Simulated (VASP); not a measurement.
CeO2: single point with PBE

Crystal: CeO2.

```
CELL_PARAMETERS angstrom
0.00000 2.75668 2.75668
2.75668 0.00000 2.75668
2.75668 2.75668 0.00000
ATOMIC_POSITIONS crystal
Ce 0.00000 0.00000 0.00000
O 0.25000 0.25000 0.25000
O 0.75000 0.75000 0.75000
```

```
Program                : VASP 6.6.1
Task                   : single point
Functional             : PBE
Potentials or basis    : VASP PAW PBE potentials, release 64 (Ce, O)
Cutoff                 : 600 eV
k mesh                 : 6 × 6 × 6
Occupations            : gaussian, width 0.05 eV
Spin                   : collinear spin, ferromagnetic start
Starting moments       : [1.3, 0.0, 0.0] μB
Dipole correction      : no
Further INCAR settings : ALGO = Normal; EDIFF = 1e-06; NBANDS = 23
```

The pressure is -4.5 GPa. The band gap on the k mesh is 1.89 eV (least direct gap 1.95 eV), the net moment is 0.00 μB per cell and the valence electrons inside the program's atomic spheres are Ce 9.58; O 4.99.

Levels at points of the mesh, in eV from the valence-band top:
Spin up:
```csv
k point,band 10,band 11,band 12,band 13,band 14,band 15
"(0.00, 0.00, 0.00)",-0.43,-0.43,-0.43,2.18,2.18,2.18
"(0.50, 0.00, 0.00)",-1.04,-0.65,-0.65,1.89,2.05,2.05
"(0.50, 0.50, 0.00)",-0.58,-0.58,-0.43,1.93,2.01,2.01
```
Spin down:
| k point | band 9 | band 10 | band 11 | band 12 | band 13 | band 14 | band 15 | band 16 |
| --- | --- | --- | --- | --- | --- | --- | --- | --- |
| (0.00, 0.00, 0.00) | -3.45 | -0.43 | -0.43 | -0.43 | 2.18 | 2.18 | 2.18 | 2.38 |
| (0.50, 0.00, 0.00) | -1.12 | -1.04 | -0.65 | -0.65 | 1.89 | 2.05 | 2.05 | 2.18 |
| (0.50, 0.50, 0.00) | -1.09 | -0.58 | -0.58 | -0.43 | 1.93 | 2.01 | 2.01 | 2.15 |

Run time: 100 s on 1 thread of Intel Xeon 8481C (shared host), peak memory 0.22 GiB.

Caveat: the magnetic or orbital state may not be the lowest; the cell stands under tension; the moments typed at the start vanished in this run; spin-orbit coupling is left out, which moves the levels of the heavy elements. PBE gaps usually lie below the measured ones, often by a third to a half.
